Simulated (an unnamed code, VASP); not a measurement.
## One calculation of C, two programs

```xyz
4
Lattice="2.5115 0.0000 0.0000 -1.2558 2.1750 0.0000 0.0000 0.0000 4.1804" Properties=species:S:1:pos:R:3 pbc="T T T"
C     0.0000    1.4500    0.2623
C     1.2558    0.7250    2.3525
C     0.0000    1.4500    1.8280
C     1.2558    0.7250    3.9182
```

Alike in both runs: functional PBE; k mesh 12 × 12 × 6; occupations gaussian, width 0.02 eV; no spin polarisation.

The unnamed code relaxed the structure, and its values are those at the end. VASP's run is a single point on that final structure, the one shown.

|  | VASP | unnamed code |
| --- | --- | --- |
| version | VASP 6.6.1 | unnamed code |
| potentials or method | VASP PAW PBE potentials, release 64 (C) | scalar-relativistic, plane waves, PAW |
| plane-wave cutoff (eV) | 520 | 420 |
| valence electrons in the cell | 16 | 16 |

The unnamed code gave:

```
gap on the k mesh at the Fermi level (eV) : 3.35
least direct gap on the mesh (eV)         : 4.97
pressure (GPa)                            : 0.0
```

Problem. What did VASP give for the same quantities?

Solution. gap on the k mesh at the Fermi level (eV): 3.34; least direct gap on the mesh (eV): 4.96; pressure (GPa): 0.6.
